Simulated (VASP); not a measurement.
# Cu3H (Pm-3m) in VASP: single point with PBE

Aim: the single point of Cu3H with PBE.

All numbers are computed with VASP 6.6.1; they aren't measurements. Logs are shortened: lines on timing, memory, paths and dates and some standing lists are left out, and cuts for length are marked.

## 1. The cell of the first run

The structure is cubic, space group Pm-3m (No. 221). Conventional cell: a = 3.650 Å, b = 3.650 Å, c = 3.650 Å, α = 90.00°, β = 90.00°, γ = 90.00°. Within 3.4 Å of H (site symmetry m-3m) lie 12 Cu at 2.58 Å. Cu (site symmetry 4/mmm) has 4 H at 2.58 Å and 8 Cu at 2.58 Å within 3.4 Å.

## 2. Single point, PBE

The input, INCAR:

```
ALGO = Normal
EDIFF = 1E-6
ENCUT = 600
GGA = PE
GGA_COMPAT = F
ISIF = 2
ISMEAR = -1
LASPH = T
LCHARG = T
LELF = T
LREAL = F
LVHAR = T
LWAVE = F
NBANDS = 25
NELM = 120
PREC = Accurate
SIGMA = 0.1
```

The input, KPOINTS:

```
k-points
0
Gamma
  5 5 5
```

The input, POSCAR:

```
Cu3H
1.0
    3.6498000000      0.0000000000      0.0000000000
    0.0000000000      3.6498000000      0.0000000000
    0.0000000000      0.0000000000      3.6498000000
H Cu
1 3
Direct
    0.0000000000      0.0000000000      0.0000000000
    0.0000000000      0.5000000000      0.5000000000
    0.5000000000      0.0000000000      0.5000000000
    0.5000000000      0.5000000000      0.0000000000
```

Potentials or basis: VASP PAW PBE potentials, release 64 (H, Cu).

On the command line:

```sh
$ cat potpaw_PBE.64/H/POTCAR potpaw_PBE.64/Cu/POTCAR > POTCAR
$ mpirun -np 1 vasp_std > vasp.out
```

OUTCAR:

```text
EDIFF = 1E-6
   ENCUT = 600
   GGA = PE
   ISIF = 2
   ISMEAR = -1
   LASPH = T
   LREAL = F
   NELM = 120
   PREC = Accurate

 ion  position               nearest neighbor table
   1  0.000  0.000  0.000-
   2  0.000  0.500  0.500-   3 2.58   4 2.58   4 2.58   3 2.58   3 2.58   4 2.58   4 2.58   3 2.58

   3  0.500  0.000  0.500-   2 2.58   4 2.58   4 2.58   2 2.58   4 2.58   4 2.58   2 2.58   2 2.58

   4  0.500  0.500  0.000-   2 2.58   3 2.58   2 2.58   3 2.58   3 2.58   3 2.58   2 2.58   2 2.58

  LATTYP: Found a simple cubic cell.
 ALAT       =     3.6498000000

  Lattice vectors:

 A1 = (   3.6498000000,   0.0000000000,   0.0000000000)
 A2 = (   0.0000000000,   3.6498000000,   0.0000000000)
 A3 = (   0.0000000000,   0.0000000000,   3.6498000000)

Analysis of symmetry for initial positions (statically):
=====================================================================
 Subroutine PRICEL returns:
 Original cell was already a primitive cell.

 Routine SETGRP: Setting up the symmetry group for a
 simple cubic supercell.

 Subroutine GETGRP returns: Found 48 space group operations
 (whereof 48 operations were pure point group operations)
 out of a pool of 48 trial point group operations.

The static configuration has the point symmetry O_h .

Analysis of symmetry for dynamics (positions and initial velocities):
=====================================================================
 Subroutine PRICEL returns:
 Original cell was already a primitive cell.

 Routine SETGRP: Setting up the symmetry group for a
 simple cubic supercell.

 Subroutine GETGRP returns: Found 48 space group operations
 (whereof 48 operations were pure point group operations)
 out of a pool of 48 trial point group operations.

The dynamic configuration has the point symmetry O_h .

 Subroutine INISYM returns: Found 48 space group operations
 (whereof 48 operations are pure point group operations),
 and found     1 'primitive' translations

----------------------------------------------------------------------------------------

                                     Primitive cell

  volume of cell :      48.6191

  direct lattice vectors                    reciprocal lattice vectors
     3.649800000  0.000000000  0.000000000     0.273987616  0.000000000  0.000000000
     0.000000000  3.649800000  0.000000000     0.000000000  0.273987616  0.000000000
     0.000000000  0.000000000  3.649800000     0.000000000  0.000000000  0.273987616

  length of vectors
     3.649800000  3.649800000  3.649800000     0.273987616  0.273987616  0.273987616

  position of ions in fractional coordinates (direct lattice)
     0.000000000  0.000000000  0.000000000
     0.000000000  0.500000000  0.500000000
     0.500000000  0.000000000  0.500000000
     0.500000000  0.500000000  0.000000000

  ion indices of the primitive-cell ions
   primitive index   ion index
                 1           1
                 2           2
                 3           3
                 4           4

----------------------------------------------------------------------------------------

 KPOINTS: k-points

Automatic generation of k-mesh.
 Grid dimensions read from file:
 generate k-points for:    5    5    5

 Generating k-lattice:

  Cartesian coordinates                     Fractional coordinates (reciprocal lattice)
     0.054797523  0.000000000  0.000000000     0.200000000  0.000000000  0.000000000
     0.000000000  0.054797523  0.000000000     0.000000000  0.200000000  0.000000000
     0.000000000  0.000000000  0.054797523     0.000000000  0.000000000  0.200000000

  Length of vectors
     0.054797523  0.054797523  0.054797523

  Shift w.r.t. Gamma in fractional coordinates (k-lattice)
     0.000000000  0.000000000  0.000000000

 Subroutine IBZKPT returns following result:
 ===========================================

 Found     10 irreducible k-points:

 Following reciprocal coordinates:
            Coordinates               Weight
  0.000000  0.000000  0.000000      1.000000
  0.200000  0.000000  0.000000      6.000000
  0.400000  0.000000  0.000000      6.000000
  0.200000  0.200000  0.000000     12.000000
  0.400000  0.200000  0.000000     24.000000
  0.400000  0.400000  0.000000     12.000000
  0.200000  0.200000  0.200000      8.000000
  0.400000  0.200000  0.200000     24.000000
  0.400000  0.400000  0.200000     24.000000
  0.400000  0.400000  0.400000      8.000000
   k-points           NKPTS =     10   k-points in BZ     NKDIM =     10   number of bands    NBANDS=     25
   number of dos      NEDOS =    301   number of ions     NIONS =      4
   total plane-waves  NPLWV =  27000
   dimension x,y,z NGX =    30 NGY =   30 NGZ =   30
   dimension x,y,z NGXF=    60 NGYF=   60 NGZF=   60
   ions per type =               1   3
   NGX,Y,Z   is equivalent  to a cutoff of  13.66, 13.66, 13.66 a.u.
   NGXF,Y,Z  is equivalent  to a cutoff of  27.33, 27.33, 27.33 a.u.
 SYSTEM =  unknown system
   PREC   = accura    normal or accurate (medium, high low for compatibility)
   ISTART =      0    job   : 0-new  1-cont  2-samecut
   ICHARG =      2    charge: 1-file 2-atom 10-const
   ISPIN  =      1    spin polarized calculation?
   LNONCOLLINEAR =      F non collinear calculations
   LSORBIT =      F    spin-orbit coupling
   LASPH  =      T    aspherical Exc in radial PAW
   ENCUT  =  600.0 eV  44.10 Ry    6.64 a.u.   7.29  7.29  7.29*2*pi/ulx,y,z
   NELM   =    120;   NELMIN=  2; NELMDL= -5     # of ELM steps
   EDIFF  = 0.1E-05   stopping-criterion for ELM
   LREAL  =      F    real-space projection
   EDIFFG = 0.1E-04   stopping-criterion for IOM
   NSW    =      0    number of steps for IOM
   IBRION =     -1    ionic relax: 0-MD 1-quasi-New 2-CG
   NFREE  =      0    steps in history (QN), initial steepest desc. (CG)
   ISIF   =      2    stress and relaxation
   ISYM   =      2    0-nonsym 1-usesym 2-fastsym
   POTIM  = 0.5000    time-step for ionic-motion
   TEBEG  =    0.0;   TEEND  =   0.0 temperature during run
   PSTRESS=    0.0 pullay stress
   NELECT =      34.0000    total number of electrons
   NUPDOWN=      -1.0000    fix difference up-down
   EMIN   =  10.00;   EMAX   =-10.00  energy-range for DOS
   EFERMI =   0.00;   METHOD = LEGACY
   ISMEAR =    -1;   SIGMA  =   0.10  broadening in eV -4-tet -1-fermi 0-gaus
   EFERMI_NEDOS =   21; number of points for ismear=-14 and -15
   IALGO  =     38    algorithm
   IMIX   =      4    mixing-type and parameters
     AMIX     =   0.40;   BMIX     =  1.00
     AMIX_MAG =   1.60;   BMIX_MAG =  1.00
  volume/ion in A,a.u.               =      12.15        82.02
  Fermi-wavevector in a.u.,A,eV,Ry     =   1.453111  2.745981 28.729124  2.111531
  Thomas-Fermi vector in A             =   2.570415
   LORBIT       =      0    0 simple, 1 ext, 2 COOP (PROOUT), +10 PAW based schemes
   GGA     = PE    functional components
   LHFCALC =     F    Hartree Fock is set to
   AEXX    =    0.0000 exact exchange contribution
   IVDW    =     0    specifies the selected vdW correction
   LEPSILON=     F    determine dielectric tensor
   LRPA    =     F    only Hartree local field effects (RPA)
 non-spin polarized calculation
  energy-cutoff  :      600.00
  volume of cell :       48.62
 maximum number of plane-waves:      1647
 NGX is ok and might be reduce to    30

 number of electron      33.9999982 magnetization

 Free energy of the ion-electron system (eV)
  ---------------------------------------------------
  ext. energy  EPLUGINS =         0.00000000
  ---------------------------------------------------
  free energy    TOTEN  =       -12.56160269 eV

  energy without entropy =      -12.54295062  energy(sigma->0) =      -12.55227665

 E-fermi :   4.9890     XC(G=0): -11.2731

 val. band max:        4.7286142940   @ k =   0.2000   0.2000   0.2000
 cond. band min:       5.1928973862   @ k =   0.4000   0.4000   0.0000
 fundamental gap:      0.4642830922
 Fermi energy:         4.9889797818

 k-point     1 :       0.0000    0.0000    0.0000
  band No.  band energies     occupation
      1      -3.6277      2.00000
      2       0.2092      2.00000
      3       1.2211      2.00000
      4       1.2211      2.00000
      5       1.2211      2.00000
      6       1.3432      2.00000
[... 17 lines left out ...]
     24      18.7830      0.00000
     25      18.7837      0.00000

 k-point     2 :       0.2000    0.0000    0.0000
  band No.  band energies     occupation
      1      -3.1713      2.00000
      2       0.3127      2.00000
      3       1.2744      2.00000
      4       1.3071      2.00000
      5       1.3351      2.00000
      6       1.3351      2.00000
[... 17 lines left out ...]
     24      16.4344      0.00000
     25      16.6650      0.00000

 k-point     3 :       0.4000    0.0000    0.0000
  band No.  band energies     occupation
      1      -1.8697      2.00000
      2      -0.1588      2.00000
      3       1.1912      2.00000
      4       1.3714      2.00000
      5       1.6593      2.00000
      6       1.6593      2.00000
[... 17 lines left out ...]
     24      14.1811      0.00000
     25      14.6185      0.00000

 k-point     4 :       0.2000    0.2000    0.0000
  band No.  band energies     occupation
      1      -2.7261      2.00000
      2       0.4434      2.00000
      3       1.3046      2.00000
      4       1.3911      2.00000
      5       1.4166      2.00000
      6       1.4727      2.00000
[... 17 lines left out ...]
     24      16.5669      0.00000
     25      16.8459      0.00000
[... 85 lines left out ...]
 k-point     8 :       0.4000    0.2000    0.2000
  band No.  band energies     occupation
      1      -1.1117      2.00000
      2       0.3265      2.00000
      3       1.3254      2.00000
      4       1.4682      2.00000
      5       1.6135      2.00000
      6       1.6824      2.00000
[... 17 lines left out ...]
     24      17.2820      0.00000
     25      17.7371      0.00000

 k-point     9 :       0.4000    0.4000    0.2000
  band No.  band energies     occupation
      1      -0.2569      2.00000
      2       0.5958      2.00000
      3       1.0667      2.00000
      4       1.2869      2.00000
      5       1.7733      2.00000
      6       1.9499      2.00000
[... 17 lines left out ...]
     24      18.1365      0.00000
     25      19.5851      0.00000

 k-point    10 :       0.4000    0.4000    0.4000
  band No.  band energies     occupation
      1      -0.0421      2.00000
      2       0.6211      2.00000
      3       0.9302      2.00000
      4       0.9302      2.00000
      5       2.0276      2.00000
      6       2.0276      2.00000
[... 17 lines left out ...]
     24      21.4232      0.00000
     25      23.9812      0.00000

------------------------ aborting loop because EDIFF is reached ----------------------------------------

  FORCE on cell =-STRESS in cart. coord.  units (eV):
  Direction    XX          YY          ZZ          XY          YZ          ZX
  --------------------------------------------------------------------------------------
  -------------------------------------------------------------------------------------
  Total       -3.5035512     -3.5035512     -3.5035512     -0.0000000      0.0000000      0.0000000
  in kB     -115.4547620   -115.4547620   -115.4547620     -0.0000000      0.0000000      0.0000000
  external PRESSURE =    -115.4547620 kB  Pullay stress =       0.0000000 kB

 VOLUME and BASIS-vectors are now :
 -----------------------------------------------------------------------------
  energy-cutoff  :      600.00
  volume of cell :       48.62
      direct lattice vectors                 reciprocal lattice vectors
     3.649800000  0.000000000  0.000000000     0.273987616  0.000000000  0.000000000
     0.000000000  3.649800000  0.000000000     0.000000000  0.273987616  0.000000000
     0.000000000  0.000000000  3.649800000     0.000000000  0.000000000  0.273987616

 POSITION                                       TOTAL-FORCE (eV/Angst)
 -----------------------------------------------------------------------------------
      0.00000      0.00000      0.00000         0.000000      0.000000      0.000000
      0.00000      1.82490      1.82490         0.000000      0.000000      0.000000
      1.82490      0.00000      1.82490         0.000000      0.000000      0.000000
      1.82490      1.82490      0.00000         0.000000      0.000000      0.000000
 -----------------------------------------------------------------------------------
    total drift:                                0.000000      0.000000     -0.000000

  FREE ENERGIE OF THE ION-ELECTRON SYSTEM (eV)
  ---------------------------------------------------
  free  energy   TOTEN  =       -12.5616026883 eV

  energy  without entropy=      -12.5429506170  energy(sigma->0) =      -12.55227665
```

Wall time 22 s (1 thread of Intel Xeon (Emerald Rapids), shared host); peak memory 0.17 GiB.

Results:

```yaml
Free_energy: -12.5616 eV
Pressure: -11.5 GPa
Band_gap_on_the_k_mesh: zero (bands 17 and 18 overlap by 1.64 eV)
```

Caveat: the cell stands under tension.

The gap in the log of VASP goes by the Fermi energy; the results here count the filled bands.